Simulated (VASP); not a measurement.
# Al3GaN4 (P4/mmm) in VASP: further runs

Al3GaN4 is run at these levels: PBEsol, r2SCAN+rVV10; tasks: single point, relaxation of cell and atoms.

Program: VASP 6.6.1. These are calculated values, not measurements. Logs are shortened: lines on timing, memory, paths and dates and some standing lists are left out, and cuts for length are marked.

## Step 1: The cell of the first run

It takes space group P4/mmm (No. 123, tetragonal). Conventional cell: a = 2.893 Å, b = 2.893 Å, c = 8.194 Å, α = 90.00°, β = 90.00°, γ = 90.00°. Al (site symmetry 4mm) has 6 N at 2.02 to 2.08 Å within 2.7 Å. Al (site symmetry 4/mmm) has 6 N at 2.00 to 2.05 Å within 2.7 Å. Within 2.7 Å of Ga (site symmetry 4/mmm) lie 6 N at 2.05 to 2.09 Å. Within 2.7 Å of N (site symmetry 4mm) lie 5 Al at 2.00 to 2.05 Å and 1 Ga at 2.09 Å. N (site symmetry 4/mmm) has 4 Ga at 2.05 Å and 2 Al at 2.08 Å within 2.7 Å. Within 2.7 Å of N (site symmetry 4/mmm) lie 6 Al at 2.02 to 2.05 Å.

## Step 2: Single point, PBEsol

INCAR

```
PREC = Accurate
ENCUT = 520
EDIFF = 1E-6
ISMEAR = -1
SIGMA = 0.03
LREAL = False
LASPH = True
NELM = 80
ALGO = Normal
ISIF = 2
LWAVE = False
LCHARG = True
GGA = PS
LELF = True
LVHAR = True
NBANDS = 31
```

KPOINTS

```
regular mesh
0
Gamma
  6 6 4
```

POSCAR

```
Al3GaN4
1.0
    2.8931579609      0.0000000000      0.0000000000
    0.0000000000      2.8931579609      0.0000000000
    0.0000000000      0.0000000000      8.1939096002
Al Ga N
3 1 4
Direct
    0.5000000000      0.5000000000      0.7465081844
    0.0000000000      0.0000000000      0.5000000000
    0.5000000000      0.5000000000      0.2534918156
    0.0000000000      0.0000000000      0.0000000000
    0.0000000000      0.0000000000      0.2554115258
    0.5000000000      0.5000000000      0.0000000000
    0.0000000000      0.0000000000      0.7445884742
    0.5000000000      0.5000000000      0.5000000000
```

Potentials or basis: VASP PAW PBE potentials, release 64 (Al, Ga_d, N).

Run with:

```console
$ cat potpaw_PBE.64/Al/POTCAR potpaw_PBE.64/Ga_d/POTCAR potpaw_PBE.64/N/POTCAR > POTCAR
$ mpirun -np 1 vasp_std > vasp.out
```

OUTCAR:

```text
PREC = Accurate
   ENCUT = 520
   EDIFF = 1E-6
   ISMEAR = -1
   LREAL = False
   LASPH = True
   NELM = 80
   ISIF = 2
   GGA = PS

 ion  position               nearest neighbor table
   1  0.500  0.500  0.747-   8 2.02   7 2.05   7 2.05   7 2.05   7 2.05   6 2.08   2 2.87   2 2.87
                             2 2.87   2 2.87   4 2.92   4 2.92   4 2.92   4 2.92
   2  0.000  0.000  0.500-   5 2.00   7 2.00   8 2.05   8 2.05   8 2.05   8 2.05   3 2.87   3 2.87
                             1 2.87   3 2.87   1 2.87   1 2.87   3 2.87   1 2.87
   3  0.500  0.500  0.253-   8 2.02   5 2.05   5 2.05   5 2.05   5 2.05   6 2.08   2 2.87   2 2.87
                             2 2.87   2 2.87   4 2.92   4 2.92   4 2.92   4 2.92
   4  0.000  0.000  0.000-   6 2.05   6 2.05   6 2.05   6 2.05   7 2.09   5 2.09   3 2.92   3 2.92
                             1 2.92   3 2.92   1 2.92   1 2.92   3 2.92   1 2.92
   5  0.000  0.000  0.255-   2 2.00   3 2.05   3 2.05   3 2.05   3 2.05   4 2.09
   6  0.500  0.500  0.000-   4 2.05   4 2.05   4 2.05   4 2.05   1 2.08   3 2.08
   7  0.000  0.000  0.745-   2 2.00   1 2.05   1 2.05   1 2.05   1 2.05   4 2.09
   8  0.500  0.500  0.500-   1 2.02   3 2.02   2 2.05   2 2.05   2 2.05   2 2.05

  LATTYP: Found a simple tetragonal cell.
 ALAT       =     2.8931579609
 C/A-ratio  =     2.8321680706

  Lattice vectors:

 A1 = (   2.8931579609,   0.0000000000,   0.0000000000)
 A2 = (   0.0000000000,   2.8931579609,   0.0000000000)
 A3 = (   0.0000000000,   0.0000000000,   8.1939096002)

Analysis of symmetry for initial positions (statically):
=====================================================================
 Subroutine PRICEL returns:
 Original cell was already a primitive cell.

 Routine SETGRP: Setting up the symmetry group for a
 simple tetragonal supercell.

 Subroutine GETGRP returns: Found 16 space group operations
 (whereof 16 operations were pure point group operations)
 out of a pool of 16 trial point group operations.

The static configuration has the point symmetry D_4h.

Analysis of symmetry for dynamics (positions and initial velocities):
=====================================================================
 Subroutine PRICEL returns:
 Original cell was already a primitive cell.

 Routine SETGRP: Setting up the symmetry group for a
 simple tetragonal supercell.

 Subroutine GETGRP returns: Found 16 space group operations
 (whereof 16 operations were pure point group operations)
 out of a pool of 16 trial point group operations.

The dynamic configuration has the point symmetry D_4h.

 Subroutine INISYM returns: Found 16 space group operations
 (whereof 16 operations are pure point group operations),
 and found     1 'primitive' translations

----------------------------------------------------------------------------------------

                                     Primitive cell

  volume of cell :      68.5860

  direct lattice vectors                    reciprocal lattice vectors
     2.893157961  0.000000000  0.000000000     0.345643070  0.000000000  0.000000000
     0.000000000  2.893157961  0.000000000     0.000000000  0.345643070  0.000000000
     0.000000000  0.000000000  8.193909600     0.000000000  0.000000000  0.122041864

  length of vectors
     2.893157961  2.893157961  8.193909600     0.345643070  0.345643070  0.122041864

  position of ions in fractional coordinates (direct lattice)
     0.500000000  0.500000000  0.746508184
     0.000000000  0.000000000  0.500000000
     0.500000000  0.500000000  0.253491816
     0.000000000  0.000000000  0.000000000
     0.000000000  0.000000000  0.255411526
     0.500000000  0.500000000  0.000000000
     0.000000000  0.000000000  0.744588474
     0.500000000  0.500000000  0.500000000

  ion indices of the primitive-cell ions
   primitive index   ion index
                 1           1
                 2           2
                 3           3
                 4           4
                 5           5
                 6           6
                 7           7
                 8           8

----------------------------------------------------------------------------------------

 KPOINTS: regular mesh

Automatic generation of k-mesh.
 Grid dimensions read from file:
 generate k-points for:    6    6    4

 Generating k-lattice:

  Cartesian coordinates                     Fractional coordinates (reciprocal lattice)
     0.057607178  0.000000000  0.000000000     0.166666667  0.000000000  0.000000000
     0.000000000  0.057607178  0.000000000     0.000000000  0.166666667  0.000000000
     0.000000000  0.000000000  0.030510466     0.000000000  0.000000000  0.250000000

  Length of vectors
     0.057607178  0.057607178  0.030510466

  Shift w.r.t. Gamma in fractional coordinates (k-lattice)
     0.000000000  0.000000000  0.000000000

 Subroutine IBZKPT returns following result:
 ===========================================

 Found     30 irreducible k-points:

 Following reciprocal coordinates:
            Coordinates               Weight
  0.000000  0.000000  0.000000      1.000000
  0.166667  0.000000  0.000000      4.000000
  0.333333  0.000000  0.000000      4.000000
  0.500000  0.000000  0.000000      2.000000
  0.166667  0.166667  0.000000      4.000000
  0.333333  0.166667  0.000000      8.000000
[... 16 lines left out ...]
  0.333333  0.000000  0.500000      4.000000
  0.500000  0.000000  0.500000      2.000000
 [... further k-points ...]
   k-points           NKPTS =     30   k-points in BZ     NKDIM =     30   number of bands    NBANDS=     31
   number of dos      NEDOS =    301   number of ions     NIONS =      8
   total plane-waves  NPLWV =  36864
   dimension x,y,z NGX =    24 NGY =   24 NGZ =   64
   dimension x,y,z NGXF=    48 NGYF=   48 NGZF=  128
   ions per type =               3   1   4
   NGX,Y,Z   is equivalent  to a cutoff of  13.79, 13.79, 12.98 a.u.
   NGXF,Y,Z  is equivalent  to a cutoff of  27.58, 27.58, 25.97 a.u.
 SYSTEM =  unknown system
   PREC   = accura    normal or accurate (medium, high low for compatibility)
   ISTART =      0    job   : 0-new  1-cont  2-samecut
   ICHARG =      2    charge: 1-file 2-atom 10-const
   ISPIN  =      1    spin polarized calculation?
   LNONCOLLINEAR =      F non collinear calculations
   LSORBIT =      F    spin-orbit coupling
   LASPH  =      T    aspherical Exc in radial PAW
   ENCUT  =  520.0 eV  38.22 Ry    6.18 a.u.   5.38  5.38 15.24*2*pi/ulx,y,z
   NELM   =     80;   NELMIN=  2; NELMDL= -5     # of ELM steps
   EDIFF  = 0.1E-05   stopping-criterion for ELM
   LREAL  =      F    real-space projection
[... 7 lines left out ...]
   TEBEG  =    0.0;   TEEND  =   0.0 temperature during run
   PSTRESS=    0.0 pullay stress
   NELECT =      42.0000    total number of electrons
   NUPDOWN=      -1.0000    fix difference up-down
   EMIN   =  10.00;   EMAX   =-10.00  energy-range for DOS
   EFERMI =   0.00;   METHOD = LEGACY
   ISMEAR =    -1;   SIGMA  =   0.03  broadening in eV -4-tet -1-fermi 0-gaus
   EFERMI_NEDOS =   21; number of points for ismear=-14 and -15
   IALGO  =     38    algorithm
   IMIX   =      4    mixing-type and parameters
     AMIX     =   0.40;   BMIX     =  1.00
     AMIX_MAG =   1.60;   BMIX_MAG =  1.00
  volume/ion in A,a.u.               =       8.57        57.86
  Fermi-wavevector in a.u.,A,eV,Ry     =   1.390207  2.627110 26.295643  1.932675
  Thomas-Fermi vector in A             =   2.514164
   LORBIT       =      0    0 simple, 1 ext, 2 COOP (PROOUT), +10 PAW based schemes
   GGA     = PS    functional components
   LHFCALC =     F    Hartree Fock is set to
   AEXX    =    0.0000 exact exchange contribution
   IVDW    =     0    specifies the selected vdW correction
   LEPSILON=     F    determine dielectric tensor
   LRPA    =     F    only Hartree local field effects (RPA)
 non-spin polarized calculation
  energy-cutoff  :      520.00
  volume of cell :       68.59
 maximum number of plane-waves:      1876
 NGX is ok and might be reduce to    24

 number of electron      42.0000008 magnetization

 Free energy of the ion-electron system (eV)
  ---------------------------------------------------
  ext. energy  EPLUGINS =         0.00000000
  ---------------------------------------------------
  free energy    TOTEN  =       -58.41980413 eV

  energy without entropy =      -58.41980413  energy(sigma->0) =      -58.41980413

 E-fermi :   9.8953     XC(G=0): -12.6698

 val. band max:        9.2303429649   @ k =   0.5000   0.0000   0.0000
 cond. band min:      11.6751606065   @ k =   0.5000   0.5000   0.0000
 fundamental gap:      2.4448176416
 Fermi energy:         9.8952607790

 k-point     1 :       0.0000    0.0000    0.0000
  band No.  band energies     occupation
      1      -8.2079      2.00000
      2      -6.9194      2.00000
      3      -6.4592      2.00000
      4      -5.2058      2.00000
      5      -4.5958      2.00000
      6      -4.3004      2.00000
[... 23 lines left out ...]
     30      19.9170      0.00000
     31      21.8133      0.00000

 k-point     2 :       0.1667    0.0000    0.0000
  band No.  band energies     occupation
      1      -7.8268      2.00000
      2      -6.5940      2.00000
      3      -6.1609      2.00000
      4      -5.1113      2.00000
      5      -4.5556      2.00000
      6      -4.3543      2.00000
[... 23 lines left out ...]
     30      19.6308      0.00000
     31      20.1684      0.00000

 k-point     3 :       0.3333    0.0000    0.0000
  band No.  band energies     occupation
      1      -6.7659      2.00000
      2      -5.7689      2.00000
      3      -5.4170      2.00000
      4      -4.9504      2.00000
      5      -4.5114      2.00000
      6      -4.4971      2.00000
[... 703 lines left out ...]
     30      20.5350      0.00000
     31      20.5891      0.00000

 k-point    24 :       0.5000    0.0000    0.5000
  band No.  band energies     occupation
      1      -5.5373      2.00000
      2      -5.2145      2.00000
      3      -5.0747      2.00000
      4      -5.0187      2.00000
      5      -4.6373      2.00000
      6      -4.5866      2.00000
[... 23 lines left out ...]
     30      19.6670      0.00000
     31      20.4120      0.00000

 [... further k-points ...]

------------------------ aborting loop because EDIFF is reached ----------------------------------------

  FORCE on cell =-STRESS in cart. coord.  units (eV):
  Direction    XX          YY          ZZ          XY          YZ          ZX
  --------------------------------------------------------------------------------------
  -------------------------------------------------------------------------------------
  Total        0.0410289      0.0410289      0.0481711      0.0000000      0.0000000     -0.0000000
  in kB        0.9584410      0.9584410      1.1252832      0.0000000      0.0000000     -0.0000000
  external PRESSURE =       1.0140551 kB  Pullay stress =       0.0000000 kB

 VOLUME and BASIS-vectors are now :
 -----------------------------------------------------------------------------
  energy-cutoff  :      520.00
  volume of cell :       68.59
      direct lattice vectors                 reciprocal lattice vectors
     2.893157961  0.000000000  0.000000000     0.345643070  0.000000000  0.000000000
     0.000000000  2.893157961  0.000000000     0.000000000  0.345643070  0.000000000
     0.000000000  0.000000000  8.193909600     0.000000000  0.000000000  0.122041864

 POSITION                                       TOTAL-FORCE (eV/Angst)
 -----------------------------------------------------------------------------------
      1.44658      1.44658      6.11682         0.000000     -0.000000     -0.002115
      0.00000      0.00000      4.09695         0.000000      0.000000      0.000000
      1.44658      1.44658      2.07709         0.000000      0.000000      0.002115
      0.00000      0.00000      0.00000         0.000000      0.000000      0.000000
      0.00000      0.00000      2.09282        -0.000000      0.000000      0.013321
      1.44658      1.44658      0.00000         0.000000      0.000000      0.000000
      0.00000      0.00000      6.10109         0.000000      0.000000     -0.013321
      1.44658      1.44658      4.09695         0.000000      0.000000      0.000000
 -----------------------------------------------------------------------------------
    total drift:                                0.000000     -0.000000      0.000000

  FREE ENERGIE OF THE ION-ELECTRON SYSTEM (eV)
  ---------------------------------------------------
  free  energy   TOTEN  =       -58.4198041270 eV

  energy  without entropy=      -58.4198041270  energy(sigma->0) =      -58.41980413
```

Wall time 1.7 min (1 thread of AMD EPYC 7R43 (Zen 3), shared host); peak memory 0.17 GiB.

What came out:

| Quantity | Value |
| --- | --- |
| Free energy | -58.4198 eV |
| Pressure | 0.1 GPa |
| Largest force | 0.013 eV/Å |
| Band gap on the k mesh | 2.44 eV (least direct gap 3.05 eV) |

Forces in eV/Å, atoms in the order of the input:
```
Al   0.000  0.000 -0.002
Al   0.000  0.000  0.000
Al   0.000  0.000  0.002
Ga   0.000  0.000  0.000
N    0.000  0.000  0.013
N    0.000  0.000  0.000
N    0.000  0.000 -0.013
N    0.000  0.000  0.000
```

Levels at points of the mesh, in eV from the valence-band top:
```csv
k point,band 18,band 19,band 20,band 21,band 22,band 23,band 24,band 25
"(0.00, 0.00, 0.00)",-1.52,-0.06,-0.05,-0.05,3.00,4.92,5.57,6.96
"(0.50, 0.00, 0.00)",-1.01,-0.97,-0.48,0.00,5.62,5.71,7.76,7.84
"(0.50, 0.50, 0.00)",-2.87,-2.81,-2.81,-2.75,2.44,4.21,5.84,5.84
"(0.00, 0.00, 0.50)",-0.77,-0.77,-0.38,-0.38,3.47,5.21,5.71,6.12
"(0.50, 0.00, 0.50)",-1.07,-1.01,-1.00,0.00,6.49,6.80,7.03,7.14
"(0.50, 0.50, 0.50)",-3.57,-3.48,-3.37,-3.34,3.33,5.60,5.72,5.91
```

Caveat: the PAW data sets were made with another functional, which shifts forces and pressure a little.

[end of part 1 of 2]
